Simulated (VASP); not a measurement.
# Cs2SnI6 (Fm-3m) in VASP: further runs, part 2 of 2

VASP 6.6.1. Earlier steps stand in the parts before.

### 3 Relaxation of cell and atoms, LDA

This run uses another cell than the first one, of 48.45 Å³/atom.

Contents of INCAR:

```
  ALGO = Normal
  EDIFF = 1E-7
  EDIFFG = -0.005
  ENCUT = 500
  GGA = CA
  GGA_COMPAT = False
  IBRION = 2
  ISIF = 3
  ISMEAR = 0
  LASPH = True
  LCHARG = False
  LREAL = False
  LWAVE = False
  NELM = 120
  NELMIN = 4
  NSW = 70
  PREC = Accurate
  SIGMA = 0.01
```

Contents of KPOINTS:

```
k-points
0
Gamma
  6 6 6
```

Contents of POSCAR:

```
Cs2SnI6
1.0
    0.0000000000      6.0185605848      6.0185605848
    6.0185605848      0.0000000000      6.0185605848
    6.0185605848      6.0185605848      0.0000000000
Cs Sn I
2 1 6
Direct
    0.2500000000      0.2500000000      0.2500000000
    0.7500000000      0.7500000000      0.7500000000
    0.0000000000      0.0000000000      0.0000000000
    0.7581581463      0.2418418537      0.2418418537
    0.2418418537      0.7581581463      0.2418418537
    0.2418418537      0.7581581463      0.7581581463
    0.7581581463      0.2418418537      0.7581581463
    0.2418418537      0.2418418537      0.7581581463
    0.7581581463      0.7581581463      0.2418418537
```

Potentials or basis: VASP PAW LDA potentials, release 64 (Cs_sv, Sn_d, I).

On the command line:

```bash
> cat potpaw_LDA.64/Cs_sv/POTCAR potpaw_LDA.64/Sn_d/POTCAR potpaw_LDA.64/I/POTCAR > POTCAR
> mpirun -np 1 vasp_std > vasp.out
```

OUTCAR:

```text
EDIFF = 1E-7
   EDIFFG = -0.005
   ENCUT = 500
   GGA = CA
   IBRION = 2
   ISIF = 3
   ISMEAR = 0
   LASPH = True
   LREAL = False
   NELM = 120
   NELMIN = 4
   NSW = 70
   PREC = Accurate

 ion  position               nearest neighbor table
   1  0.250  0.250  0.250-
   2  0.750  0.750  0.750-
   3  0.000  0.000  0.000-   4 2.91   5 2.91   6 2.91   7 2.91   8 2.91   9 2.91
   4  0.758  0.242  0.242-   3 2.91
   5  0.242  0.758  0.242-   3 2.91
   6  0.242  0.758  0.758-   3 2.91
   7  0.758  0.242  0.758-   3 2.91
   8  0.242  0.242  0.758-   3 2.91
   9  0.758  0.758  0.242-   3 2.91

  LATTYP: Found a face centered cubic cell.
 ALAT       =    12.0371211696

  Lattice vectors:

 A1 = (   0.0000000000,   6.0185605848,   6.0185605848)
 A2 = (   6.0185605848,   0.0000000000,   6.0185605848)
 A3 = (   6.0185605848,   6.0185605848,   0.0000000000)

Analysis of symmetry for initial positions (statically):
=====================================================================
 Subroutine PRICEL returns:
 Original cell was already a primitive cell.

 Routine SETGRP: Setting up the symmetry group for a
 face centered cubic supercell.

 Subroutine GETGRP returns: Found 48 space group operations
 (whereof 48 operations were pure point group operations)
 out of a pool of 48 trial point group operations.

The static configuration has the point symmetry O_h .

Analysis of symmetry for dynamics (positions and initial velocities):
=====================================================================
 Subroutine PRICEL returns:
 Original cell was already a primitive cell.

 Routine SETGRP: Setting up the symmetry group for a
 face centered cubic supercell.

 Subroutine GETGRP returns: Found 48 space group operations
 (whereof 48 operations were pure point group operations)
 out of a pool of 48 trial point group operations.

The dynamic configuration has the point symmetry O_h .

 Subroutine INISYM returns: Found 48 space group operations
 (whereof 48 operations are pure point group operations),
 and found     1 'primitive' translations

----------------------------------------------------------------------------------------

                                     Primitive cell

  volume of cell :     436.0215

  direct lattice vectors                    reciprocal lattice vectors
     0.000000000  6.018560585  6.018560585    -0.083076342  0.083076342  0.083076342
     6.018560585  0.000000000  6.018560585     0.083076342 -0.083076342  0.083076342
     6.018560585  6.018560585  0.000000000     0.083076342  0.083076342 -0.083076342

  length of vectors
     8.511530005  8.511530005  8.511530005     0.143892446  0.143892446  0.143892446

  position of ions in fractional coordinates (direct lattice)
     0.250000000  0.250000000  0.250000000
     0.750000000  0.750000000  0.750000000
     0.000000000  0.000000000  0.000000000
     0.758158146  0.241841854  0.241841854
     0.241841854  0.758158146  0.241841854
     0.241841854  0.758158146  0.758158146
     0.758158146  0.241841854  0.758158146
     0.241841854  0.241841854  0.758158146
     0.758158146  0.758158146  0.241841854

[... 58 lines left out ...]
   total plane-waves  NPLWV = 262144
   dimension x,y,z NGX =    64 NGY =   64 NGZ =   64
   dimension x,y,z NGXF=   128 NGYF=  128 NGZF=  128
   ions per type =               2   1   6
   NGX,Y,Z   is equivalent  to a cutoff of  12.50, 12.50, 12.50 a.u.
   NGXF,Y,Z  is equivalent  to a cutoff of  25.00, 25.00, 25.00 a.u.
 SYSTEM =  unknown system
   PREC   = accura    normal or accurate (medium, high low for compatibility)
   ISTART =      0    job   : 0-new  1-cont  2-samecut
   ICHARG =      2    charge: 1-file 2-atom 10-const
   ISPIN  =      1    spin polarized calculation?
   LNONCOLLINEAR =      F non collinear calculations
   LSORBIT =      F    spin-orbit coupling
   LASPH  =      T    aspherical Exc in radial PAW
   ENCUT  =  500.0 eV  36.75 Ry    6.06 a.u.  15.52 15.52 15.52*2*pi/ulx,y,z
   NELM   =    120;   NELMIN=  4; NELMDL= -5     # of ELM steps
   EDIFF  = 0.1E-06   stopping-criterion for ELM
   LREAL  =      F    real-space projection
   EDIFFG = -.5E-02   stopping-criterion for IOM
   NSW    =     70    number of steps for IOM
   IBRION =      2    ionic relax: 0-MD 1-quasi-New 2-CG
   NFREE  =      1    steps in history (QN), initial steepest desc. (CG)
   ISIF   =      3    stress and relaxation
   ISYM   =      2    0-nonsym 1-usesym 2-fastsym
   POTIM  = 0.5000    time-step for ionic-motion
   TEBEG  =    0.0;   TEEND  =   0.0 temperature during run
   PSTRESS=    0.0 pullay stress
   NELECT =      74.0000    total number of electrons
   NUPDOWN=      -1.0000    fix difference up-down
   EMIN   =  10.00;   EMAX   =-10.00  energy-range for DOS
   EFERMI =   0.00;   METHOD = LEGACY
   ISMEAR =     0;   SIGMA  =   0.01  broadening in eV -4-tet -1-fermi 0-gaus
   EFERMI_NEDOS =   21; number of points for ismear=-14 and -15
   IALGO  =     38    algorithm
   IMIX   =      4    mixing-type and parameters
     AMIX     =   0.40;   BMIX     =  1.00
     AMIX_MAG =   1.60;   BMIX_MAG =  1.00
  volume/ion in A,a.u.               =      48.45       326.94
  Fermi-wavevector in a.u.,A,eV,Ry     =   0.906392  1.712833 11.177820  0.821547
  Thomas-Fermi vector in A             =   2.030074
   LORBIT       =      0    0 simple, 1 ext, 2 COOP (PROOUT), +10 PAW based schemes
   GGA     = CA    functional components
   LHFCALC =     F    Hartree Fock is set to
   AEXX    =    0.0000 exact exchange contribution
   IVDW    =     0    specifies the selected vdW correction
   LEPSILON=     F    determine dielectric tensor
   LRPA    =     F    only Hartree local field effects (RPA)
 conjugate gradient relaxation of ions
 non-spin polarized calculation
 Gauss-broadening in eV      SIGMA  =   0.01
  energy-cutoff  :      500.00
  volume of cell :      436.02
 maximum number of plane-waves:     11113
 NGX is ok and might be reduce to    64

--------------------------------------- Ionic step        1  -------------------------------------------

 number of electron      74.0000011 magnetization

 Free energy of the ion-electron system (eV)
  ---------------------------------------------------
  ext. energy  EPLUGINS =         0.00000000
  ---------------------------------------------------
  free energy    TOTEN  =       -26.37065124 eV

  energy without entropy =      -26.37065124  energy(sigma->0) =      -26.37065124

------------------------ aborting loop because EDIFF is reached ----------------------------------------

  FORCE on cell =-STRESS in cart. coord.  units (eV):
  Direction    XX          YY          ZZ          XY          YZ          ZX
  --------------------------------------------------------------------------------------
  -------------------------------------------------------------------------------------
  Total       -5.5346954     -5.5346954     -5.5346954      0.0000000      0.0000000      0.0000000
  in kB      -20.3374453    -20.3374453    -20.3374453      0.0000000      0.0000000      0.0000000
  external PRESSURE =     -20.3374453 kB  Pullay stress =       0.0000000 kB
[... 110 lines left out ...]
  FREE ENERGIE OF THE ION-ELECTRON SYSTEM (eV)
  ---------------------------------------------------
  free  energy   TOTEN  =       -26.6809917713 eV

  energy  without entropy=      -26.6809917713  energy(sigma->0) =      -26.68099177

 E-fermi :   3.4802     XC(G=0):  -9.0726

 val. band max:        3.4660086767   @ k =   0.3333   0.3333   0.0000
 cond. band min:       3.4943963591   @ k =   0.1667   0.1667   0.0000
 fundamental gap:      0.0283876823
 Fermi energy:         3.4802028347

 k-point     1 :       0.0000    0.0000    0.0000
  band No.  band energies     occupation
      1     -18.0018      2.00000
      2     -18.0018      2.00000
      3     -17.9377      2.00000
      4     -17.9377      2.00000
      5     -17.9377      2.00000
      6     -16.9425      2.00000
[... 741 lines left out ...]
     43       9.2796      0.00000
     44       9.2842      0.00000

[... ionic steps 4 to 7 ...]

--------------------------------------- Ionic step        8  -------------------------------------------

 number of electron      73.9999997 magnetization

------------------------ aborting loop because EDIFF is reached ----------------------------------------
[... 81 lines left out ...]
--------------------------------------- Ionic step       10  -------------------------------------------

 number of electron      74.0000000 magnetization

 Free energy of the ion-electron system (eV)
  ---------------------------------------------------
  ext. energy  EPLUGINS =         0.00000000
  ---------------------------------------------------
  free energy    TOTEN  =       -26.89704452 eV

  energy without entropy =      -26.89695871  energy(sigma->0) =      -26.89700161

 E-fermi :   2.5973     XC(G=0):  -8.6860

 val. band max:        2.5934892094   @ k =   0.0000   0.0000   0.0000
 cond. band min:       2.6986796213   @ k =   0.1667   0.0000   0.0000
 fundamental gap:      0.1051904119
 Fermi energy:         2.5972785598

 k-point     1 :       0.0000    0.0000    0.0000
  band No.  band energies     occupation
      1     -18.8619      2.00000
      2     -18.8619      2.00000
      3     -18.7987      2.00000
      4     -18.7987      2.00000
      5     -18.7987      2.00000
      6     -17.7821      2.00000
[... 777 lines left out ...]
  FREE ENERGIE OF THE ION-ELECTRON SYSTEM (eV)
  ---------------------------------------------------
  free  energy   TOTEN  =       -26.8970445166 eV

  energy  without entropy=      -26.8969587066  energy(sigma->0) =      -26.89700161

 reached required accuracy - stopping structural energy minimisation
```

Run time: 38 min. Hardware: 1 thread of Oxide Virtual Turin-like, shared host; peak memory 0.59 GiB.

Results:

```yaml
Free_energy: -26.8970 eV
Relaxed_volume: 39.98 Å³/atom
Relaxed_cell: a = 7.984 Å, b = 7.984 Å, c = 7.984 Å, α = 60.00°, β = 60.00°, γ = 60.00°
Space_group_after_relaxing_to_0.1_Å: Fm-3m (No. 225)
Energy_gained_by_relaxing: 58.5 meV/atom
Ionic_steps: 10
Pressure_after_relaxing: 0.0 GPa
Largest_force_after_relaxing: 0.004 eV/Å
Band_gap_on_the_k_mesh: zero (filled and empty bands touch)
```

Forces in eV/Å, atoms in the order of the input:
```
Cs   0.000  0.000  0.000
Cs   0.000  0.000  0.000
Sn   0.000  0.000  0.000
I   -0.004  0.000  0.000
I    0.000 -0.004  0.000
I    0.004  0.000  0.000
I    0.000  0.004  0.000
I    0.000  0.000 -0.004
I    0.000  0.000  0.004
```

Step by step:
```
step  energy change (eV)  largest force (eV/Å)  pressure (GPa)  volume (Å³)
   1              0.0000                0.2202           -2.03       436.02
   2             -0.3054                0.3704           -0.43       398.35
   3             -0.3103                0.4649           -0.14       393.66
   4             -0.3724                0.4060           -0.12       386.96
   5             -0.4987                0.2283            0.11       367.30
   6             -0.3384                0.2507            1.63       330.01
   7             -0.5160                0.1645            0.35       358.90
   8             -0.5175                0.1230            0.45       355.47
   9             -0.5131                0.1465           -0.50       365.30
  10             -0.5264                0.0037            0.00       359.81
```

Final structure:
```cif
data_structure
_symmetry_space_group_name_H-M 'P 1'
_symmetry_Int_Tables_number 1
_cell_length_a 7.9835
_cell_length_b 7.9835
_cell_length_c 7.9835
_cell_angle_alpha 60.000
_cell_angle_beta 60.000
_cell_angle_gamma 60.000
_cell_volume 359.81
loop_
_atom_site_label
_atom_site_type_symbol
_atom_site_fract_x
_atom_site_fract_y
_atom_site_fract_z
_atom_site_occupancy
Cs1 Cs 0.25000 0.25000 0.25000 1
Cs2 Cs 0.75000 0.75000 0.75000 1
Sn1 Sn 0.00000 0.00000 0.00000 1
I1 I 0.74774 0.25226 0.25226 1
I2 I 0.25226 0.74774 0.25226 1
I3 I 0.25226 0.74774 0.74774 1
I4 I 0.74774 0.25226 0.74774 1
I5 I 0.25226 0.25226 0.74774 1
I6 I 0.74774 0.74774 0.25226 1
```

Levels at points of the mesh, in eV from the Fermi level:
```tsv
k point	band 33	band 34	band 35	band 36	band 37	band 38	band 39	band 40	band 41	band 42
(0.00, 0.00, 0.00)	-0.50	-0.50	-0.38	0.00	0.00	0.00	3.73	3.73	3.73	3.91
(0.50, 0.00, 0.00)	-0.54	-0.49	-0.49	-0.34	-0.34	0.89	3.09	4.98	5.03	5.03
(0.50, 0.50, 0.00)	-1.34	-0.83	-0.83	-0.65	-0.05	1.38	4.31	4.31	4.43	5.49
```

Caveat: the volume moved by over 15 % at a fixed basis, so the end points are rough; semilocal functionals underestimate gaps, and a narrow one can read as zero; spin-orbit coupling is left out, which moves the levels of the heavy elements. Zero-point motion and thermal expansion aren't in these numbers.

The gap in the log of VASP goes by the Fermi energy; the results here count the filled bands.